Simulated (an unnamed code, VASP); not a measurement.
# H4C: VASP beside the unnamed code

```
CELL_PARAMETERS angstrom
5.54937 0.00000 0.00000
2.77469 4.80590 0.00000
0.00000 0.00000 26.79657
ATOMIC_POSITIONS crystal
C 0.16667 0.16667 0.75743
H 0.16667 0.16667 0.79830
H 0.35270 0.16667 0.74381
H 0.98063 0.35270 0.74381
H 0.16667 0.98063 0.74381
```

Alike in both runs: task single point; functional PBE; k mesh 6 × 6 × 1; occupations gaussian, width 0.1 eV; no spin polarisation.

|  | VASP | unnamed code |
| --- | --- | --- |
| version | VASP 6.6.1 | unnamed code |
| potentials or method | VASP PAW PBE potentials, release 64 (C, H) | scalar-relativistic, plane waves, PAW |
| plane-wave cutoff (eV) | 520 | 420 |
| valence electrons in the cell | 8 | 8 |

```tsv
	VASP	unnamed code	unnamed code less VASP
gap on the k mesh at the Fermi level (eV)	8.10	8.11	+0.002
least direct gap on the mesh (eV)	8.10	8.11	+0.002
rms of the force components (eV/Å)	0.018	0.007	-0.0112
```

Atom by atom the forces differ by 0.012 eV/Å (rms over components). The unnamed code's warnings: structure snapped to symmetry.

Run times:

- unnamed code: 2.2 s of wall time on 4 threads of an Arm Neoverse V1, started by `dft run input.yaml --threads 4 --pin off --max-ram 8192MiB --backend cpu --events-out ev --progress --plain --runs-dir out`.

Each run was timed once on a shared host, so it is rough. A run may also have computed things that aren't shown. The unnamed code was a development build.
